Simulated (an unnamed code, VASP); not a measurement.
# One calculation of Ta3BN3, two programs

Contents of INCAR:

```
SYSTEM = Ta3BN3
ALGO = Normal ; EDIFF = 1E-7
EDIFFG = -0.001 ; ENCUT = 600
GGA = PE ; IBRION = 2
ISIF = 3 ; ISMEAR = 0
LASPH = .TRUE. ; LCHARG = .FALSE.
LREAL = .FALSE. ; LWAVE = .FALSE.
NELM = 60 ; NSW = 80
PREC = Accurate ; SIGMA = 0.1
```

File KPOINTS:

```
k-points
0
G
  8 8 8
  0 0 0
```

Contents of POSCAR:

```
Ta3BN3
1.0
    4.3523248471      0.0000000000      0.0000000000
    0.0000000000      4.3523248471      0.0000000000
    0.0000000000      0.0000000000      4.3523248471
Ta B N
3 1 3
Direct
    0.5000000000      0.0000000000      0.0000000000
    0.0000000000      0.5000000000      0.0000000000
    0.0000000000      0.0000000000      0.5000000000
    0.0000000000      0.0000000000      0.0000000000
    0.0000000000      0.5000000000      0.5000000000
    0.5000000000      0.0000000000      0.5000000000
    0.5000000000      0.5000000000      0.0000000000
```

Input for the unnamed code:

```yaml
crystal:
  lattice:
    - [4.3523248471, 0.0, 0.0]
    - [0.0, 4.3523248471, 0.0]
    - [0.0, 0.0, 4.3523248471]
  atoms:
    - { symbol: Ta, position: [0.5, 0.0, 0.0] }
    - { symbol: Ta, position: [0.0, 0.5, 0.0] }
    - { symbol: Ta, position: [0.0, 0.0, 0.5] }
    - { symbol: B, position: [0.0, 0.0, 0.0] }
    - { symbol: "N", position: [0.0, 0.5, 0.5] }
    - { symbol: "N", position: [0.5, 0.0, 0.5] }
    - { symbol: "N", position: [0.5, 0.5, 0.0] }
basis:
  ecutwfc: 420
kpoints:
  mp_grid: { grid: [8, 8, 8] }
hamiltonian:
  xc: pbe
scf:
  occupations: { method: gaussian, width: 0.1 }
output:
  forces: true
  stress: true
  eigenvalues: true
relax:
  adjacent_minimum: "off"
  f_tol: 0.001
  max_steps: 60
  cell: { stress_tol: 0.01 }
```

Alike in both runs: task relaxation of cell and atoms; functional PBE; k mesh 8 × 8 × 8; occupations gaussian, width 0.1 eV; no spin polarisation.

|  | VASP | unnamed code |
| --- | --- | --- |
| version | VASP 6.6.1 | unnamed code |
| potentials or method | VASP PAW PBE potentials, release 64 (Ta_pv, B, N) | scalar-relativistic, plane waves, PAW |
| plane-wave cutoff (eV) | 600 | 420 |
| valence electrons in the cell | 51 | 57 |

```tsv
	VASP	unnamed code	unnamed code less VASP
gap on the k mesh at the Fermi level, each at its own relaxed structure (eV)	none	none	-
relaxed volume (Å³/atom)	11.79	11.78	-0.016
relaxed length of the cell vector where the two differ most in proportion (Å)	4.354	4.352	-0.0020
```

A gap of «none» marks a metal or a gap that the smearing closes. VASP's potentials hold 51 valence electrons a cell and the unnamed code's 57, so a difference there can come from the potentials and not from the codes.

Neither program's run includes spin-orbit coupling.

Time and hardware:

|  | unnamed code | VASP |
| --- | --- | --- |
| wall time | 4.7 s | not given |
| run on | 3 threads | 1 core |
| processor | Arm Neoverse V1 | Intel Xeon 8259CL |
| launch command | `dft run input.yaml --threads 3 --pin off --max-ram 7680MiB --backend cpu --events-out ev --progress --plain --runs-dir out` | `mpirun -np 1 vasp_std > vasp.out` |

Each time is that of a single run on a shared host, so it is rough. The unnamed code's time covers its whole relaxation, of 2 steps. The unnamed code was a development build.
